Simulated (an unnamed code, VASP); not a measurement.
## Two plane-wave programs on Sc

```
CELL_PARAMETERS angstrom
3.23092 0.00000 0.00000
0.00000 4.98182 0.00000
0.00000 0.00000 30.92299
ATOMIC_POSITIONS crystal
Sc 0.00000 0.00000 0.26079
Sc 0.50000 0.00000 0.34736
Sc 0.50000 0.50000 0.29295
Sc 0.00000 0.00000 0.43977
Sc 0.00000 0.50000 0.37919
Sc 0.50000 0.00000 0.52970
Sc 0.50000 0.50000 0.47030
Sc 0.00000 0.00000 0.62081
Sc 0.00000 0.50000 0.56023
Sc 0.50000 0.00000 0.70705
Sc 0.50000 0.50000 0.65264
Sc 0.00000 0.50000 0.73921
```

Alike in both runs: functional LDA; k mesh 10 × 7 × 1; no spin polarisation.

The unnamed code relaxed the structure, and its values are those at the end. VASP's run is a single point on that final structure, the one shown.

```csv
,VASP,unnamed code
version,VASP 6.6.1,unnamed code
potentials or method,"VASP PAW LDA potentials, release 64 (Sc_sv)","plane-wave PAW, scalar-relativistic"
plane-wave cutoff (eV),400,420
occupations,"methfessel-paxton of order 1, width 0.1 eV","cold, width 0.1 eV"
valence electrons in the cell,132,132
```

```csv
,VASP,unnamed code,unnamed code less VASP
rms of the force components (eV/Å),0.006,0.001,-0.0047
"work function, face that differs most (eV)",3.74,3.75,+0.008
```

LDA's correlation is that of Perdew and Zunger in VASP and of Perdew and Wang (1992) in the unnamed code.

Cost of the runs:

|  | unnamed code | VASP |
| --- | --- | --- |
| wall time | 276 s | not given |
| run on | 2 threads | 1 core |
| processor | Intel Xeon at 2.3 GHz | Intel Xeon 8259CL |
| launch command | `dft run input.yaml --threads 2 --pin off --max-ram 4096MiB --backend cpu --events-out ev --progress --plain --runs-dir out` | `mpirun -np 1 vasp_std > vasp.out` |

Each run was timed once on a host shared with other jobs, which can slow it. The unnamed code's time covers its whole relaxation, of 4 steps. The unnamed code was a development build. These times show the scale of the cost.
